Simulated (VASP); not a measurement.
Crystal: Pb.

```
Pb
1.0
     3.50000    0.00000    0.00000
    -1.75000    3.03109    0.00000
     0.00000    0.00000    5.71550
Pb
2
Cartesian
  0.0000 2.0207 1.4289
  1.7500 1.0104 4.2866
```

This isn't the form of Pb at room conditions, which is fcc.

| Property | Result |
| --- | --- |
| Program | VASP 6.6.1 |
| Task | relaxation of cell and atoms |
| Functional | PBEsol |
| Potentials or basis | VASP PAW PBE potentials, release 64 (Pb_d) |
| Cutoff | 500 eV |
| k mesh | 7 × 7 × 4 |
| Occupations | methfessel-paxton, width 0.1 eV |
| Spin | no spin polarisation |

At the start: pressure -1.0 GPa; volume 30.32 Å³/atom.

Q: Where does the relaxation end?

A: Over 4 steps the energy falls by 6.7 meV/atom and the volume is 29.70 Å³/atom (-2.0 %); space group P6_3/mmc (No. 194, to 0.1 Å) before and after.

Step by step:
```
step  energy change (eV)  largest force (eV/Å)  pressure (GPa)  volume (Å³)
   1              0.0000                0.0000           -0.96        60.63
   2             -0.0126                0.0000            0.27        59.05
   3             -0.0126                0.0000            0.29        59.02
   4             -0.0134                0.0000           -0.02        59.39
```

Final structure:
```xyz
2
Lattice="3.5101 0.0000 0.0000 -1.7550 3.0398 0.0000 0.0000 0.0000 5.5664" Properties=species:S:1:pos:R:3 pbc="T T T"
Pb    0.0000    2.0265    1.3916
Pb    1.7550    1.0133    4.1748
```

Caveat: the PAW data sets were made with another functional, which shifts forces and pressure a little.

Cost: the PBEsol cell relaxation behind this (2 atoms in its input) took 70 s (wall time) on one MPI rank of Intel Xeon 8481C. Launch command: `mpirun -np 1 vasp_std > vasp.out`. The host was shared with other jobs.
